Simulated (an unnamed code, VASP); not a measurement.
**C: VASP beside the unnamed code**

Contents of INCAR:

```
  PREC = Accurate
  ENCUT = 520
  EDIFF = 1E-6
  ISMEAR = -1
  SIGMA = 0.03
  LREAL = F
  LASPH = T
  NELM = 60
  ALGO = Normal
  ISIF = 2
  LWAVE = F
  LCHARG = F
  GGA = PS
  NBANDS = 11
```

File KPOINTS:

```
regular mesh
0
Gamma
  17 17 17
```

File POSCAR:

```
C
1.0
    1.2441864411      0.7183313767      3.3910555066
   -1.2441864411      0.7183313767      3.3910555066
    0.0000000000     -1.4366627533      3.3910555066
C
2
Direct
    0.1640000000      0.1640000000      0.1640000000
    0.8360000000      0.8360000000      0.8360000000
```

Input for the unnamed code:

```yaml
crystal:
  lattice:
    - [1.2441864411, 0.7183313767, 3.3910555066]
    - [-1.2441864411, 0.7183313767, 3.3910555066]
    - [0.0, -1.4366627533, 3.3910555066]
  atoms:
    - { symbol: C, position: [0.164, 0.164, 0.164] }
    - { symbol: C, position: [0.836, 0.836, 0.836] }
kpoints:
  mp_grid: { grid: [17, 17, 17] }
  band_path:
    path:
      - [0.0, 0.0, 0.0]
      - [0.5, 0.5, 0.5]
      - [0.8034183602, 0.1965816398, 0.5]
      - [0.5, -0.1965816398, 0.1965816398]
      - [0.5, 0.0, 0.0]
      - [0.0, 0.0, 0.0]
      - [0.3482908199, -0.3482908199, 0.0]
      - [0.6517091801, 0.0, 0.3482908199]
      - [0.5, 0.0, 0.5]
    npoints: 5
scf:
  occupations: { method: fermi_dirac, width: 0.03 }
hamiltonian:
  xc: pbesol
  pseudopotentials: { kind: all_electron, lapw: { basis_error: 0.0005 } }
output:
  forces: true
  stress: true
  eigenvalues: true
```

Change from the starting cell: volume scaled by 1.04.

Alike in both runs: task single point; functional PBEsol; k mesh 17 × 17 × 17; occupations fermi-dirac, width 0.03 eV; no spin polarisation.

|  | VASP | unnamed code |
| --- | --- | --- |
| version | VASP 6.6.1 | unnamed code |
| potentials or method | VASP PAW PBE potentials, release 64 (C), cutoff 520 eV | all-electron LAPW, scalar-relativistic |

VASP gave:

| Property | Result |
| --- | --- |
| pressure (GPa) | -8.7 |
| traceless stress, the component that is largest in VASP (GPa) | 9.18 |
| rms of the force components (eV/Å) | 0.512 |

Question: Estimate the unnamed code's values.

Answer: Pressure (GPa): -9.3; traceless stress, the component that is largest in VASP (GPa): 9.92; rms of the force components (eV/Å): 0.515.

VASP's potentials were made for PBE, not for PBEsol. Atom by atom the forces differ by 0.003 eV/Å (rms over components). The unnamed code ran all-electron here, and VASP with PAW potentials.

Cost of the runs:

|  | VASP | unnamed code |
| --- | --- | --- |
| wall time | not given | 25 s |
| run on | 1 core | 1 thread |
| processor | AMD EPYC 9R45 (Zen 5) | Intel Xeon 6975P-C (Granite Rapids) |
| launch command | `mpirun -np 1 vasp_std > vasp.out` | `dft run input.yaml --threads 1 --pin off --max-ram 3072MiB --backend cpu --events-out ev --progress --plain --runs-dir out` |

Each run was timed once on a host shared with other jobs, which can slow it. A run may also have computed things that aren't shown. The unnamed code was a development build.
